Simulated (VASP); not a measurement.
# FeO (P-1) in VASP: single point with PBEsol

Aim: the single point of FeO with PBEsol.

Everything below comes from runs of VASP 6.6.1. Logs are shortened: lines on timing, memory, paths and dates and some standing lists are left out, and cuts for length are marked.

## Step 1: The cell of the first run

The typed cell holds 4 atoms: a = 2.899 Å, b = 2.933 Å, c = 5.016 Å, α = 87.04°, β = 88.50°, γ = 60.44°.

## Step 2: Single point, PBEsol

INCAR

```
PREC = Accurate
ENCUT = 600
EDIFF = 1E-6
ISMEAR = 0
SIGMA = 0.1
LREAL = F
LASPH = T
NELM = 120
ALGO = Normal
ISIF = 2
LWAVE = F
LCHARG = T
GGA = PS
LELF = T
LVHAR = T
NBANDS = 22
GGA_COMPAT = F
```

KPOINTS

```
regular mesh
0
Gamma
  16 16 8
```

POSCAR

```
FeO
1.0
    2.8993687443      0.0000000000      0.0000000000
    1.4469882251      2.5508405485      0.0000000000
    0.1314258010      0.2229592213      5.0093512688
Fe O
2 2
Direct
    0.5000000000      0.5000000000      0.0000000000
    0.5000000000      0.5000000000      0.5000000000
    0.1637630000      0.1709330000      0.2557010000
    0.8362370000      0.8290670000      0.7442990000
```

Potentials or basis: VASP PAW PBE potentials, release 64 (Fe, O).

On the command line:

```
> cat potpaw_PBE.64/Fe/POTCAR potpaw_PBE.64/O/POTCAR > POTCAR
> mpirun -np 1 vasp_std > vasp.out
```

OUTCAR:

```text
PREC = Accurate
   ENCUT = 600
   EDIFF = 1E-6
   ISMEAR = 0
   LREAL = F
   LASPH = T
   NELM = 120
   ISIF = 2
   GGA = PS

 ion  position               nearest neighbor table
   1  0.500  0.500  0.000-   3 2.06   4 2.06   3 2.11   4 2.11   4 2.18   3 2.18   2 2.51   2 2.51

   2  0.500  0.500  0.500-   3 2.06   4 2.06   3 2.07   4 2.07   3 2.12   4 2.12   1 2.51   1 2.51

   3  0.164  0.171  0.256-   2 2.06   1 2.06   2 2.07   1 2.11   2 2.12   1 2.18
   4  0.836  0.829  0.744-   2 2.06   1 2.06   2 2.07   1 2.11   2 2.12   1 2.18

  LATTYP: Found a triclinic cell.
 ALAT       =     2.9326715512
 B/A-ratio  =     0.9886442084
 C/A-ratio  =     1.7103970140
 COS(alpha) =     0.0262011454
 COS(beta)  =     0.0515897754
 COS(gamma) =     0.4934027558

  Lattice vectors:

 A1 = (  -1.4469882251,  -2.5508405485,   0.0000000000)
 A2 = (  -2.8993687443,   0.0000000000,   0.0000000000)
 A3 = (  -0.1314258010,  -0.2229592213,  -5.0093512688)

Analysis of symmetry for initial positions (statically):
=====================================================================
 Subroutine PRICEL returns:
 Original cell was already a primitive cell.

 Routine SETGRP: Setting up the symmetry group for a
 triclinic supercell.

 Subroutine GETGRP returns: Found  2 space group operations
 (whereof  2 operations were pure point group operations)
 out of a pool of  2 trial point group operations.

The static configuration has the point symmetry S_2 .

Analysis of symmetry for dynamics (positions and initial velocities):
=====================================================================
 Subroutine PRICEL returns:
 Original cell was already a primitive cell.

 Routine SETGRP: Setting up the symmetry group for a
 triclinic supercell.

 Subroutine GETGRP returns: Found  2 space group operations
 (whereof  2 operations were pure point group operations)
 out of a pool of  2 trial point group operations.

The dynamic configuration has the point symmetry S_2 .

 Subroutine INISYM returns: Found  2 space group operations
 (whereof  2 operations are pure point group operations),
 and found     1 'primitive' translations

----------------------------------------------------------------------------------------

                                     Primitive cell

  volume of cell :      37.0483

  direct lattice vectors                    reciprocal lattice vectors
     2.899368744  0.000000000  0.000000000     0.344902663 -0.195649270 -0.000340823
     1.446988225  2.550840549  0.000000000     0.000000000  0.392027640 -0.017448602
     0.131425801  0.222959221  5.009351269     0.000000000  0.000000000  0.199626648

  length of vectors
     2.899368744  2.932671551  5.016032664     0.396530705  0.392415754  0.199626648

  position of ions in fractional coordinates (direct lattice)
     0.500000000  0.500000000  0.000000000
     0.500000000  0.500000000  0.500000000
     0.163763000  0.170933000  0.255701000
     0.836237000  0.829067000  0.744299000

  ion indices of the primitive-cell ions
   primitive index   ion index
                 1           1
                 2           2
                 3           3
                 4           4

----------------------------------------------------------------------------------------

 KPOINTS: regular mesh

Automatic generation of k-mesh.
 Grid dimensions read from file:
 generate k-points for:   16   16    8

 Generating k-lattice:

  Cartesian coordinates                     Fractional coordinates (reciprocal lattice)
     0.021556416 -0.012228079 -0.000021301     0.062500000  0.000000000 -0.000000000
     0.000000000  0.024501727 -0.001090538     0.000000000  0.062500000  0.000000000
     0.000000000  0.000000000  0.024953331     0.000000000  0.000000000  0.125000000

  Length of vectors
     0.024783169  0.024525985  0.024953331

  Shift w.r.t. Gamma in fractional coordinates (k-lattice)
     0.000000000  0.000000000  0.000000000

 Subroutine IBZKPT returns following result:
 ===========================================

 Found   1028 irreducible k-points:

 Following reciprocal coordinates:
            Coordinates               Weight
  0.000000  0.000000  0.000000      1.000000
  0.062500  0.000000 -0.000000      2.000000
  0.125000  0.000000 -0.000000      2.000000
  0.187500  0.000000 -0.000000      2.000000
  0.250000  0.000000 -0.000000      2.000000
  0.312500  0.000000  0.000000      2.000000
[... 16 lines left out ...]
 -0.187500  0.062500  0.000000      2.000000
 -0.125000  0.062500  0.000000      2.000000
 [... further k-points ...]
   k-points           NKPTS =   1028   k-points in BZ     NKDIM =   1028   number of bands    NBANDS=     22
   number of dos      NEDOS =    301   number of ions     NIONS =      4
   total plane-waves  NPLWV =  23040
   dimension x,y,z NGX =    24 NGY =   24 NGZ =   40
   dimension x,y,z NGXF=    48 NGYF=   48 NGZF=   80
   ions per type =               2   2
   NGX,Y,Z   is equivalent  to a cutoff of  13.76, 13.61, 13.26 a.u.
   NGXF,Y,Z  is equivalent  to a cutoff of  27.52, 27.21, 26.51 a.u.
 SYSTEM =  unknown system
   PREC   = accura    normal or accurate (medium, high low for compatibility)
   ISTART =      0    job   : 0-new  1-cont  2-samecut
   ICHARG =      2    charge: 1-file 2-atom 10-const
   ISPIN  =      1    spin polarized calculation?
   LNONCOLLINEAR =      F non collinear calculations
   LSORBIT =      F    spin-orbit coupling
   LASPH  =      T    aspherical Exc in radial PAW
   ENCUT  =  600.0 eV  44.10 Ry    6.64 a.u.   5.79  5.86 10.02*2*pi/ulx,y,z
   NELM   =    120;   NELMIN=  2; NELMDL= -5     # of ELM steps
   EDIFF  = 0.1E-05   stopping-criterion for ELM
   LREAL  =      F    real-space projection
   EDIFFG = 0.1E-04   stopping-criterion for IOM
   NSW    =      0    number of steps for IOM
   IBRION =     -1    ionic relax: 0-MD 1-quasi-New 2-CG
   NFREE  =      0    steps in history (QN), initial steepest desc. (CG)
   ISIF   =      2    stress and relaxation
   ISYM   =      2    0-nonsym 1-usesym 2-fastsym
   POTIM  = 0.5000    time-step for ionic-motion
   TEBEG  =    0.0;   TEEND  =   0.0 temperature during run
   PSTRESS=    0.0 pullay stress
   NELECT =      28.0000    total number of electrons
   NUPDOWN=      -1.0000    fix difference up-down
   EMIN   =  10.00;   EMAX   =-10.00  energy-range for DOS
   EFERMI =   0.00;   METHOD = LEGACY
   ISMEAR =     0;   SIGMA  =   0.10  broadening in eV -4-tet -1-fermi 0-gaus
   EFERMI_NEDOS =   21; number of points for ismear=-14 and -15
   IALGO  =     38    algorithm
   IMIX   =      4    mixing-type and parameters
     AMIX     =   0.40;   BMIX     =  1.00
     AMIX_MAG =   1.60;   BMIX_MAG =  1.00
  volume/ion in A,a.u.               =       9.26        62.50
  Fermi-wavevector in a.u.,A,eV,Ry     =   1.491208  2.817974 30.255274  2.223700
  Thomas-Fermi vector in A             =   2.603892
   LORBIT       =      0    0 simple, 1 ext, 2 COOP (PROOUT), +10 PAW based schemes
   GGA     = PS    functional components
   LHFCALC =     F    Hartree Fock is set to
   AEXX    =    0.0000 exact exchange contribution
   IVDW    =     0    specifies the selected vdW correction
   LEPSILON=     F    determine dielectric tensor
   LRPA    =     F    only Hartree local field effects (RPA)
 non-spin polarized calculation
 Gauss-broadening in eV      SIGMA  =   0.10
  energy-cutoff  :      600.00
  volume of cell :       37.05
 maximum number of plane-waves:      1254
   NGX = 11   NGY = 11   NGZ = 21

 number of electron      28.0000011 magnetization

 Free energy of the ion-electron system (eV)
  ---------------------------------------------------
  ext. energy  EPLUGINS =         0.00000000
  ---------------------------------------------------
  free energy    TOTEN  =       -29.98573168 eV

  energy without entropy =      -29.94427241  energy(sigma->0) =      -29.96500205

 E-fermi :   6.2474     XC(G=0): -12.8916

 val. band max:        6.2465261882   @ k =  -0.1875  -0.1875   0.1250
 cond. band min:       6.2475383563   @ k =   0.0625  -0.3125   0.2500
 fundamental gap:      0.0010121681
 Fermi energy:         6.2474280592

 k-point     1 :       0.0000    0.0000    0.0000
  band No.  band energies     occupation
      1     -14.8990      2.00000
      2     -13.6994      2.00000
      3      -2.6051      2.00000
      4       0.2193      2.00000
      5       0.2457      2.00000
      6       1.9993      2.00000
[... 14 lines left out ...]
     21      15.6629      0.00000
     22      21.0234      0.00000

 k-point     2 :       0.0625    0.0000   -0.0000
  band No.  band energies     occupation
      1     -14.8587      2.00000
      2     -13.6922      2.00000
      3      -2.5366      2.00000
      4       0.1811      2.00000
      5       0.2465      2.00000
      6       1.8755      2.00000
[... 14 lines left out ...]
     21      15.6284      0.00000
     22      20.8519      0.00000

 k-point     3 :       0.1250    0.0000   -0.0000
  band No.  band energies     occupation
      1     -14.7416      2.00000
      2     -13.6715      2.00000
      3      -2.3372      2.00000
      4       0.0622      2.00000
      5       0.2559      2.00000
      6       1.2466      2.00000
[... 14 lines left out ...]
     21      15.5355      0.00000
     22      19.9276      0.00000

 k-point     4 :       0.1875    0.0000   -0.0000
  band No.  band energies     occupation
      1     -14.5599      2.00000
      2     -13.6406      2.00000
      3      -2.0246      2.00000
      4      -0.1162      2.00000
      5       0.2594      2.00000
      6       0.3796      2.00000
[... 14 lines left out ...]
     21      15.4130      0.00000
     22      18.7678      0.00000

 k-point     5 :       0.2500    0.0000   -0.0000
  band No.  band energies     occupation
      1     -14.3341      2.00000
      2     -13.6044      2.00000
      3      -1.6305      2.00000
      4      -0.5304      2.00000
      5      -0.2679      2.00000
      6       0.2406      2.00000
[... 14 lines left out ...]
     21      15.3021      0.00000
     22      17.6505      0.00000

 k-point     6 :       0.3125    0.0000    0.0000
  band No.  band energies     occupation
      1     -14.0930      2.00000
      2     -13.5696      2.00000
      3      -1.2909      2.00000
      4      -1.2022      2.00000
      5      -0.4622      2.00000
      6       0.1882      2.00000
[... 14 lines left out ...]
     21      15.2734      0.00000
     22      16.7575      0.00000

 k-point     7 :       0.3750    0.0000   -0.0000
  band No.  band energies     occupation
      1     -13.8716      2.00000
      2     -13.5443      2.00000
      3      -1.9022      2.00000
      4      -0.8119      2.00000
      5      -0.6017      2.00000
      6       0.1156      2.00000
[... 324 lines left out ...]
      6       0.1195      2.00000
[... 14 lines left out ...]
     21      15.4791      0.00000
     22      16.6912      0.00000

 k-point    21 :      -0.3125    0.0625    0.0000
  band No.  band energies     occupation
      1     -13.9667      2.00000
      2     -13.5516      2.00000
      3      -1.5890      2.00000
      4      -0.9787      2.00000
      5      -0.5685      2.00000
      6       0.1671      2.00000
[... 14 lines left out ...]
     21      15.5620      0.00000
     22      16.5414      0.00000

 k-point    22 :      -0.2500    0.0625    0.0000
  band No.  band energies     occupation
      1     -14.1986      2.00000
      2     -13.5830      2.00000
      3      -1.3899      2.00000
      4      -0.9159      2.00000
      5      -0.3954      2.00000
      6       0.2240      2.00000
[... 14 lines left out ...]
     21      15.2638      0.00000
     22      17.1985      0.00000

 k-point    23 :      -0.1875    0.0625    0.0000
  band No.  band energies     occupation
      1     -14.4320      2.00000
      2     -13.6193      2.00000
      3      -1.8007      2.00000
      4      -0.2317      2.00000
      5      -0.1348      2.00000
      6       0.3067      2.00000
[... 14 lines left out ...]
     21      15.3446      0.00000
     22      18.1857      0.00000

 k-point    24 :      -0.1250    0.0625    0.0000
  band No.  band energies     occupation
      1     -14.6349      2.00000
      2     -13.6531      2.00000
      3      -2.1529      2.00000
      4      -0.0336      2.00000
      5       0.2085      2.00000
      6       0.7900      2.00000
[... 14 lines left out ...]
     21      15.4602      0.00000
     22      19.2257      0.00000

 [... further k-points ...]

------------------------ aborting loop because EDIFF is reached ----------------------------------------

  FORCE on cell =-STRESS in cart. coord.  units (eV):
  Direction    XX          YY          ZZ          XY          YZ          ZX
  --------------------------------------------------------------------------------------
  -------------------------------------------------------------------------------------
  Total       -5.6667914     -5.4729278     -6.5900643      0.0709709      0.4387268      0.0931438
  in kB     -245.0640215   -236.6802655   -284.9915496      3.0691823     18.9730214      4.0280636
  external PRESSURE =    -255.5786122 kB  Pullay stress =       0.0000000 kB

 VOLUME and BASIS-vectors are now :
 -----------------------------------------------------------------------------
  energy-cutoff  :      600.00
  volume of cell :       37.05
      direct lattice vectors                 reciprocal lattice vectors
     2.899368744  0.000000000  0.000000000     0.344902663 -0.195649270 -0.000340823
     1.446988225  2.550840549  0.000000000     0.000000000  0.392027640 -0.017448602
     0.131425801  0.222959221  5.009351269     0.000000000  0.000000000  0.199626648

 POSITION                                       TOTAL-FORCE (eV/Angst)
 -----------------------------------------------------------------------------------
      2.17318      1.27542      0.00000         0.000000      0.000000      0.000000
      2.23889      1.38690      2.50468         0.000000     -0.000000      0.000000
      0.75575      0.49303      1.28090         0.007708      0.047671     -0.007899
      3.72203      2.28077      3.72846        -0.007708     -0.047671      0.007899
 -----------------------------------------------------------------------------------
    total drift:                                0.000000     -0.000000      0.000000

  FREE ENERGIE OF THE ION-ELECTRON SYSTEM (eV)
  ---------------------------------------------------
  free  energy   TOTEN  =       -29.9857316826 eV

  energy  without entropy=      -29.9442724086  energy(sigma->0) =      -29.96500205
```

Wall time 27 min (1 thread of Intel Xeon 8259CL, shared host); peak memory 0.9 GiB.

What came out:

```
Free energy            : -29.9857 eV
Pressure               : -25.6 GPa
Largest force          : 0.049 eV/Å
Band gap on the k mesh : zero (bands 14 and 15 overlap by 0.51 eV)
```

Forces in eV/Å, atoms in the order of the input:
```
Fe   0.000  0.000  0.000
Fe   0.000  0.000  0.000
O    0.008  0.048 -0.008
O   -0.008 -0.048  0.008
```

Stress tensor (GPa, compression positive):
```
-24.51   0.31   0.40
  0.31 -23.67   1.90
  0.40   1.90 -28.50
```

Caveat: the cell stands under tension; the PAW data sets were made with another functional, which shifts forces and pressure a little; the run has no spin polarisation; semilocal functionals often make such compounds metallic where correlation or magnetic order opens a gap, which also shifts bond lengths.
